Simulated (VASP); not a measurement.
# SrInSiH (P1) in VASP: single point with r2SCAN

Aim: the single point of SrInSiH with r2SCAN.

All numbers are computed with VASP 6.6.1; they aren't measurements. Logs are shortened: lines on timing, memory, paths and dates and some standing lists are left out, and cuts for length are marked.

### Step 1. The cell of the first run

The typed cell holds 4 atoms: a = 4.239 Å, b = 4.243 Å, c = 4.151 Å, α = 90.00°, β = 90.00°, γ = 59.96°.

### Step 2. Single point, r2SCAN

POSCAR

```
SrInSiH
1.0
    2.1173838993      3.6728705522      0.0013067921
   -2.1212666036      3.6751736682      0.0043587121
    0.0029742193     -0.0032731907      4.1508230314
Sr In H Si
1 1 1 1
Direct
    1.0012767011      0.0066297203      0.9684524677
    0.6680667899      0.6730977199      0.4687561965
    0.6667748698      0.6735445998      0.9683493664
    0.3348326393      0.3397589600      0.4679889695
```

INCAR.step1

```
  ALGO = Normal
  EDIFF = 1E-5
  ENCUT = 550
  GGA = PE
  GGA_COMPAT = F
  ISMEAR = -1
  LASPH = T
  LCHARG = F
  LREAL = F
  LWAVE = T
  NBANDS = 22
  NELM = 120
  PREC = Accurate
  SIGMA = 0.1
```

INCAR.step2

```
  ALGO = Normal
  EDIFF = 1E-6
  ENCUT = 550
  GGA_COMPAT = F
  ISIF = 2
  ISMEAR = -1
  ISTART = 1
  LASPH = T
  LCHARG = F
  LMIXTAU = T
  LREAL = F
  LWAVE = F
  METAGGA = R2SCAN
  NBANDS = 22
  NELM = 120
  PREC = Accurate
  SIGMA = 0.1
```

KPOINTS

```
Automatic mesh
0
Gamma
  5 5 4
  0.5 0 0.5
```

Potentials or basis: VASP PAW PBE potentials, release 64 (Sr_sv, In_d, H, Si).

Run with:

```console
> cat potpaw_PBE.64/Sr_sv/POTCAR potpaw_PBE.64/In_d/POTCAR potpaw_PBE.64/H/POTCAR potpaw_PBE.64/Si/POTCAR > POTCAR
> cp INCAR.step1 INCAR
> mpirun -np 1 vasp_std > vasp.out
> cp INCAR.step2 INCAR
> mpirun -np 1 vasp_std > vasp.out
```

OUTCAR:

```text
EDIFF = 1E-6
   ENCUT = 550
   ISIF = 2
   ISMEAR = -1
   ISTART = 1
   LASPH = T
   LREAL = F
   METAGGA = R2SCAN
   NELM = 120
   PREC = Accurate

 ion  position               nearest neighbor table
   1  0.001  0.007  0.968-   3 2.44   3 2.45   3 2.45   4 3.21   2 3.21   2 3.21   4 3.21   4 3.21
                             4 3.21   2 3.21   2 3.21   2 3.21   2 3.21   4 3.21   4 3.21
   2  0.668  0.673  0.469-   3 2.07   3 2.08   4 2.45   4 2.45   4 2.45   1 3.21   1 3.21   1 3.21
                             1 3.21   1 3.21   1 3.21
   3  0.667  0.674  0.968-   2 2.07   2 2.08   1 2.44   1 2.45   1 2.45
   4  0.335  0.340  0.468-   2 2.45   2 2.45   2 2.45   1 3.21   1 3.21   1 3.21   1 3.21   1 3.21
                             1 3.21

  LATTYP: Found a simple monoclinic cell.
 ALAT       =     4.2386522273
 B/A-ratio  =     0.9792795363
 C/A-ratio  =     1.7332380916
 COS(beta)  =    -0.8659684318

  Lattice vectors:

 A1 = (   4.2386505029,  -0.0023031160,  -0.0030519200)
 A2 = (  -0.0029742193,   0.0032731907,  -4.1508230314)
 A3 = (  -6.3599171065,   3.6774767842,   0.0074106321)

Analysis of symmetry for initial positions (statically):
=====================================================================
 Subroutine PRICEL returns:
 Original cell was already a primitive cell.

 Routine SETGRP: Setting up the symmetry group for a
 simple monoclinic supercell.

 Subroutine GETGRP returns: Found  1 space group operations
 (whereof  1 operations were pure point group operations)
 out of a pool of  4 trial point group operations.

The static configuration has the point symmetry C_1 .

Analysis of symmetry for dynamics (positions and initial velocities):
=====================================================================
 Subroutine PRICEL returns:
 Original cell was already a primitive cell.

 Routine SETGRP: Setting up the symmetry group for a
 simple monoclinic supercell.

 Subroutine GETGRP returns: Found  1 space group operations
 (whereof  1 operations were pure point group operations)
 out of a pool of  4 trial point group operations.

The dynamic configuration has the point symmetry C_1 .

 Subroutine INISYM returns: Found  1 space group operations
 (whereof  1 operations are pure point group operations),
 and found     1 'primitive' translations

----------------------------------------------------------------------------------------

                                     Primitive cell

  volume of cell :      64.6404

  direct lattice vectors                    reciprocal lattice vectors
     2.117383899  3.672870552  0.001306792     0.235998116  0.136215383 -0.000061687
    -2.121266604  3.675173668  0.004358712    -0.235850069  0.135965798  0.000276213
     0.002974219 -0.003273191  4.150823031     0.000173364 -0.000185660  0.240915806

  length of vectors
     4.239492231  4.243429332  4.150825388     0.272488064  0.272235247  0.240915940

  position of ions in fractional coordinates (direct lattice)
     0.001276701  0.006629720  0.968452468
     0.668066790  0.673097720  0.468756197
     0.666774870  0.673544600  0.968349366
     0.334832639  0.339758960  0.467988969

  ion indices of the primitive-cell ions
   primitive index   ion index
                 1           1
                 2           2
                 3           3
                 4           4

----------------------------------------------------------------------------------------

 KPOINTS: Automatic mesh

Automatic generation of k-mesh.
 Grid dimensions read from file:
 generate k-points for:    5    5    4

 Generating k-lattice:

  Cartesian coordinates                     Fractional coordinates (reciprocal lattice)
     0.047199623  0.027243077 -0.000012337     0.200000000 -0.000000000  0.000000000
    -0.047170014  0.027193160  0.000055243     0.000000000  0.200000000  0.000000000
     0.000043341 -0.000046415  0.060228952     0.000000000  0.000000000  0.250000000

  Length of vectors
     0.054497613  0.054447049  0.060228985

  Shift w.r.t. Gamma in fractional coordinates (k-lattice)
     0.500000000  0.000000000  0.500000000

 Subroutine IBZKPT returns following result:
 ===========================================

 Found     50 irreducible k-points:

 Following reciprocal coordinates:
            Coordinates               Weight
  0.100000 -0.000000  0.125000      2.000000
 -0.100000 -0.000000  0.125000      2.000000
  0.300000 -0.000000  0.125000      2.000000
 -0.300000 -0.000000  0.125000      2.000000
  0.500000  0.000000  0.125000      2.000000
  0.100000  0.200000  0.125000      2.000000
[... 16 lines left out ...]
  0.300000 -0.400000  0.125000      2.000000
 -0.100000  0.400000  0.125000      2.000000
 [... further k-points ...]
   k-points           NKPTS =     50   k-points in BZ     NKDIM =     50   number of bands    NBANDS=     22
   number of dos      NEDOS =    301   number of ions     NIONS =      4
   total plane-waves  NPLWV =  32768
   dimension x,y,z NGX =    32 NGY =   32 NGZ =   32
   dimension x,y,z NGXF=    64 NGYF=   64 NGZF=   64
   ions per type =               1   1   1   1
   NGX,Y,Z   is equivalent  to a cutoff of  12.55, 12.54, 12.82 a.u.
   NGXF,Y,Z  is equivalent  to a cutoff of  25.10, 25.07, 25.63 a.u.
 SYSTEM =  unknown system
   PREC   = accura    normal or accurate (medium, high low for compatibility)
   ISTART =      1    job   : 0-new  1-cont  2-samecut
   ICHARG =      0    charge: 1-file 2-atom 10-const
   ISPIN  =      1    spin polarized calculation?
   LNONCOLLINEAR =      F non collinear calculations
   LSORBIT =      F    spin-orbit coupling
   LASPH  =      T    aspherical Exc in radial PAW
   ENCUT  =  550.0 eV  40.42 Ry    6.36 a.u.   8.11  8.11  7.94*2*pi/ulx,y,z
   NELM   =    120;   NELMIN=  2; NELMDL=  0     # of ELM steps
   EDIFF  = 0.1E-05   stopping-criterion for ELM
   LREAL  =      F    real-space projection
   EDIFFG = 0.1E-04   stopping-criterion for IOM
   NSW    =      0    number of steps for IOM
   IBRION =     -1    ionic relax: 0-MD 1-quasi-New 2-CG
   NFREE  =      0    steps in history (QN), initial steepest desc. (CG)
   ISIF   =      2    stress and relaxation
   ISYM   =      2    0-nonsym 1-usesym 2-fastsym
   POTIM  = 0.5000    time-step for ionic-motion
   TEBEG  =    0.0;   TEEND  =   0.0 temperature during run
   PSTRESS=    0.0 pullay stress
   NELECT =      28.0000    total number of electrons
   NUPDOWN=      -1.0000    fix difference up-down
   EMIN   =  10.00;   EMAX   =-10.00  energy-range for DOS
   EFERMI =   0.00;   METHOD = LEGACY
   ISMEAR =    -1;   SIGMA  =   0.10  broadening in eV -4-tet -1-fermi 0-gaus
   EFERMI_NEDOS =   21; number of points for ismear=-14 and -15
   IALGO  =     38    algorithm
   IMIX   =      4    mixing-type and parameters
     AMIX     =   0.40;   BMIX     =  1.00
     AMIX_MAG =   1.60;   BMIX_MAG =  1.00
  volume/ion in A,a.u.               =      16.16       109.05
  Fermi-wavevector in a.u.,A,eV,Ry     =   1.238681  2.340768 20.875840  1.534331
  Thomas-Fermi vector in A             =   2.373196
   LORBIT       =      0    0 simple, 1 ext, 2 COOP (PROOUT), +10 PAW based schemes
   METAGGA = R2SCAN    functional components
   LHFCALC =     F    Hartree Fock is set to
   AEXX    =    0.0000 exact exchange contribution
   IVDW    =     0    specifies the selected vdW correction
   LEPSILON=     F    determine dielectric tensor
   LRPA    =     F    only Hartree local field effects (RPA)
 non-spin polarized calculation
  energy-cutoff  :      550.00
  volume of cell :       64.64
 maximum number of plane-waves:      1906
   NGX = 17   NGY = 17   NGZ = 15

 number of electron      27.9999995 magnetization

 Free energy of the ion-electron system (eV)
  ---------------------------------------------------
  ext. energy  EPLUGINS =         0.00000000
  ---------------------------------------------------
  free energy    TOTEN  =       -50.45655732 eV

  energy without entropy =      -50.45643537  energy(sigma->0) =      -50.45649635

 E-fermi :   7.6179     XC(G=0): -11.2737

 val. band max:        6.8044970415   @ k =   0.1000   0.0000   0.3750
 cond. band min:       8.3994716704   @ k =   0.1000  -0.0000   0.1250
 fundamental gap:      1.5949746288
 Fermi energy:         7.6179019949

 k-point     1 :       0.1000   -0.0000    0.1250
  band No.  band energies     occupation
      1     -29.0421      2.00000
      2     -10.7013      2.00000
      3     -10.5300      2.00000
      4     -10.5008      2.00000
      5      -8.5629      2.00000
      6      -8.4641      2.00000
[... 14 lines left out ...]
     21      12.9015      0.00000
     22      13.8414      0.00000

 k-point     2 :      -0.1000   -0.0000    0.1250
  band No.  band energies     occupation
      1     -29.0421      2.00000
      2     -10.7013      2.00000
      3     -10.5300      2.00000
      4     -10.5008      2.00000
      5      -8.5629      2.00000
      6      -8.4641      2.00000
[... 14 lines left out ...]
     21      12.8982      0.00000
     22      13.8489      0.00000

 k-point     3 :       0.3000   -0.0000    0.1250
  band No.  band energies     occupation
      1     -29.0330      2.00000
      2     -10.7292      2.00000
      3     -10.6831      2.00000
      4     -10.5231      2.00000
      5      -8.5621      2.00000
      6      -8.4471      2.00000
[... 14 lines left out ...]
     21      14.5385      0.00000
     22      14.8858      0.00000
[... 476 lines left out ...]
 k-point    23 :       0.3000   -0.4000    0.1250
  band No.  band energies     occupation
      1     -29.0258      2.00000
      2     -10.7535      2.00000
      3     -10.6859      2.00000
      4     -10.6524      2.00000
      5      -8.5275      2.00000
      6      -8.4491      2.00000
[... 14 lines left out ...]
     21      15.2221      0.00000
     22      15.7322      0.00000

 k-point    24 :      -0.1000    0.4000    0.1250
  band No.  band energies     occupation
      1     -29.0275      2.00000
      2     -10.8108      2.00000
      3     -10.6861      2.00000
      4     -10.5554      2.00000
      5      -8.5651      2.00000
      6      -8.4306      2.00000
[... 14 lines left out ...]
     21      15.3387      0.00000
     22      16.3213      0.00000

 [... further k-points ...]

------------------------ aborting loop because EDIFF is reached ----------------------------------------

  FORCE on cell =-STRESS in cart. coord.  units (eV):
  Direction    XX          YY          ZZ          XY          YZ          ZX
  --------------------------------------------------------------------------------------
  -------------------------------------------------------------------------------------
  Total        8.1142119      8.0973341      8.1894837     -0.0027217      0.0005218      0.0001191
  in kB      201.1189401    200.7006066    202.9846273     -0.0674613      0.0129329      0.0029532
  external PRESSURE =     201.6013913 kB  Pullay stress =       0.0000000 kB

 VOLUME and BASIS-vectors are now :
 -----------------------------------------------------------------------------
  energy-cutoff  :      550.00
  volume of cell :       64.64
      direct lattice vectors                 reciprocal lattice vectors
     2.117383899  3.672870552  0.001306792     0.235998116  0.136215383 -0.000061687
    -2.121266604  3.675173668  0.004358712    -0.235850069  0.135965798  0.000276213
     0.002974219 -0.003273191  4.150823031     0.000173364 -0.000185660  0.240915806

 POSITION                                       TOTAL-FORCE (eV/Angst)
 -----------------------------------------------------------------------------------
     -0.00848      0.02588      4.01991         0.001771     -0.005056      0.000473
     -0.01187      4.92594      1.94953        -0.001399      0.001396     -0.001652
     -0.01407      4.92120      4.02325        -0.001123      0.003137      0.001234
     -0.01036      2.47694      1.94446         0.000751      0.000523     -0.000054
 -----------------------------------------------------------------------------------
    total drift:                               -0.001370     -0.000110      0.000024

  FREE ENERGIE OF THE ION-ELECTRON SYSTEM (eV)
  ---------------------------------------------------
  free  energy   TOTEN  =       -50.4565573243 eV

  energy  without entropy=      -50.4564353662  energy(sigma->0) =      -50.45649635
```

It took 5 min on 1 thread of Intel Xeon 8259CL, shared host; peak memory 0.25 GiB.

What came out:

- Free energy: -50.4566 eV
- Pressure: 20.2 GPa
- Largest force: 0.005 eV/Å
- Band gap on the k mesh: 1.59 eV (least direct gap 1.78 eV)

Forces in eV/Å, atoms in the order of the input:
```
Sr   0.002 -0.005  0.000
In  -0.001  0.001 -0.002
H   -0.001  0.003  0.001
Si   0.001  0.001  0.000
```

Stress tensor (GPa, compression positive):
```
20.11 -0.01  0.00
-0.01 20.07  0.00
 0.00  0.00 20.30
```

Caveat: the cell stands under pressure; the PAW data sets were made with another functional, which shifts forces and pressure a little; spin-orbit coupling is left out, which moves the levels of the heavy elements; a shifted mesh leaves out Γ, where band edges can lie. A k mesh can miss the band edges.
